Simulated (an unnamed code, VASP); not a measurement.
**One calculation of MoS2, two programs**

INCAR

```
SYSTEM = MoS2
PREC = Accurate
ENCUT = 600
EDIFF = 1E-6
ISMEAR = 0
SIGMA = 0.02
LREAL = .False.
LASPH = .True.
NELM = 60
ALGO = Normal
ISIF = 3
LWAVE = .False.
LCHARG = .False.
IBRION = 2
NSW = 100
EDIFFG = -0.002
```

File KPOINTS:

```
regular mesh
0
Gamma
  12 12 2
  0 0 0
```

The input POSCAR:

```
MoS2
1.0
    3.1922379100      0.0000000000      0.0000000000
   -1.5961189600      2.7645591300      0.0000000000
    0.0000000000      0.0000000000     13.3782940000
Mo S
2 4
Direct
    0.6666666700      0.3333333300      0.2500000000
    0.3333333300      0.6666666700      0.7500000000
    0.6666666700      0.3333333300      0.6330820000
    0.3333333300      0.6666666700      0.3669180000
    0.6666666700      0.3333333300      0.8669180000
    0.3333333300      0.6666666700      0.1330820000
```

Input for the unnamed code:

```yaml
crystal:
  lattice:
    - [3.19223791, 0.0, 0.0]
    - [-1.59611896, 2.76455913, 0.0]
    - [0.0, 0.0, 13.378294]
  atoms:
    - { symbol: Mo, position: [0.66666667, 0.33333333, 0.25] }
    - { symbol: Mo, position: [0.33333333, 0.66666667, 0.75] }
    - { symbol: S, position: [0.66666667, 0.33333333, 0.633082] }
    - { symbol: S, position: [0.33333333, 0.66666667, 0.366918] }
    - { symbol: S, position: [0.66666667, 0.33333333, 0.866918] }
    - { symbol: S, position: [0.33333333, 0.66666667, 0.133082] }
basis:
  ecutwfc: 420
kpoints:
  mp_grid: { grid: [12, 12, 2] }
hamiltonian:
  xc: lda
  pseudopotentials: { kind: paw, paw: { folder: soft_1 } }
scf:
  occupations: { method: gaussian, width: 0.02 }
output:
  forces: true
  stress: true
  eigenvalues: true
  write_density: true
  write_potential: true
  elf: true
  volumetric_format: npy
relax:
  adjacent_minimum: "off"
  f_tol: 0.002
  max_steps: 80
  cell: { stress_tol: 0.02 }
```

Alike in both runs: task relaxation of cell and atoms; functional LDA; k mesh 12 × 12 × 2; occupations gaussian, width 0.02 eV; no spin polarisation.

```csv
,VASP,unnamed code
version,VASP 6.6.1,unnamed code
potentials or method,"VASP PAW LDA potentials, release 64 (Mo_sv, S), cutoff 600 eV","scalar-relativistic, plane waves, PAW"
valence electrons in the cell,52,52
```

|  | VASP | unnamed code | unnamed code less VASP |
| --- | --- | --- | --- |
| gap on the k mesh at the Fermi level, each at its own relaxed structure (eV) | 0.74 | 0.73 | -0.008 |
| relaxed volume (Å³/atom) | 17.01 | 17.00 | -0.009 |
| relaxed cell length with the largest relative difference (Å) | 3.124 | 3.122 | -0.0012 |

LDA's correlation is that of Perdew and Zunger in VASP and of Perdew and Wang (1992) in the unnamed code.

Cost of the runs:

- unnamed code: 8.2 s of wall time on 4 threads of an Intel Xeon 6975P-C (Granite Rapids), started by `dft run input.yaml --threads 4 --pin off --max-ram 10240MiB --backend cpu --events-out ev --progress --plain --runs-dir out`.

Each time is that of a single run on a host shared with other jobs, which can slow it. The unnamed code's time covers its whole relaxation, of 7 steps. The unnamed code was a development build.
